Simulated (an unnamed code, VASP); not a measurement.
## MgZn2: VASP beside the unnamed code

INCAR

```
PREC     = Accurate       # precision mode
ENCUT    = 600            # plane-wave cutoff, eV
EDIFF    = 1E-6           # SCF threshold, eV
ISMEAR   = -1             # smearing method
SIGMA    = 0.05           # smearing width, eV
LREAL    = False          # projectors in reciprocal space
LASPH    = True           # aspherical terms in the spheres
NELM     = 100            # most SCF steps
ALGO     = Normal         # electronic algorithm
ISIF     = 3              # what is computed and relaxed
LWAVE    = False          # write WAVECAR
LCHARG   = False          # write CHGCAR
GGA      = CA             # functional
IBRION   = 2              # ionic algorithm
NSW      = 70             # ionic steps
EDIFFG   = -0.005         # ionic threshold
```

The input KPOINTS:

```
Automatic mesh
0
Gamma
  8 8 8
```

POSCAR

```
MgZn2
1.0
    0.0000000000      3.6721285358      3.6721285358
    3.6721285358      0.0000000000      3.6721285358
    3.6721285358      3.6721285358      0.0000000000
Mg Zn
2 4
Direct
    0.1250000000      0.1250000000      0.1250000000
   -0.1250000000     -0.1250000000     -0.1250000000
    0.5000000000      0.5000000000      0.5000000000
    0.5000000000      0.5000000000      0.0000000000
    0.5000000000      0.0000000000      0.5000000000
    0.0000000000      0.5000000000      0.5000000000
```

Input for the unnamed code:

```yaml
crystal:
  lattice:
    - [0.0, 3.6721285358, 3.6721285358]
    - [3.6721285358, 0.0, 3.6721285358]
    - [3.6721285358, 3.6721285358, 0.0]
  atoms:
    - { symbol: Mg, position: [0.125, 0.125, 0.125] }
    - { symbol: Mg, position: [-0.125, -0.125, -0.125] }
    - { symbol: Zn, position: [0.5, 0.5, 0.5] }
    - { symbol: Zn, position: [0.5, 0.5, 0.0] }
    - { symbol: Zn, position: [0.5, 0.0, 0.5] }
    - { symbol: Zn, position: [0.0, 0.5, 0.5] }
kpoints:
  mp_grid: { grid: [8, 8, 8] }
scf:
  occupations: { method: fermi_dirac, width: 0.05 }
hamiltonian:
  xc: lda
  pseudopotentials: { kind: paw }
output:
  forces: true
  stress: true
relax:
  f_tol: 0.005
  max_steps: 50
  cell: {}
```

Alike in both runs: task relaxation of cell and atoms; functional LDA; k mesh 8 × 8 × 8; occupations fermi-dirac, width 0.05 eV; no spin polarisation.

|  | VASP | unnamed code |
| --- | --- | --- |
| version | VASP 6.6.1 | unnamed code |
| potentials or method | VASP PAW LDA potentials, release 64 (Mg, Zn) | PAW with the unnamed code's default frozen-core files, scalar-relativistic |
| plane-wave cutoff (eV) | 600 | 420 |
| valence electrons in the cell | 52 | 68 |

|  | VASP | unnamed code | unnamed code less VASP |
| --- | --- | --- | --- |
| relaxed volume (Å³/atom) | 15.17 | 15.21 | +0.040 |
| relaxed length of the cell vector where the two differ most in proportion (Å) | 5.049 | 5.053 | +0.0044 |

LDA's correlation is that of Perdew and Zunger in VASP and of Perdew and Wang (1992) in the unnamed code. VASP's potentials hold 52 valence electrons a cell and the unnamed code's 68, so a difference there can come from the potentials and not from the codes.

How long it took:

|  | VASP | unnamed code |
| --- | --- | --- |
| wall time | not given | 14 s |
| run on | 1 core | 2 threads |
| processor | AMD EPYC 7R43 (Zen 3) | Intel Xeon Platinum 8488C (Sapphire Rapids) |
| launch command | `mpirun -np 1 vasp_std > vasp.out` | `dft run input.yaml --threads 2 --pin off --max-ram 5120MiB --backend cpu --events-out ev --progress --plain --runs-dir out` |

Each time is that of a single run on a host shared with other jobs, which can slow it. The unnamed code's time covers its whole relaxation, of 5 steps. The unnamed code was a development build. These times show the scale of the cost.
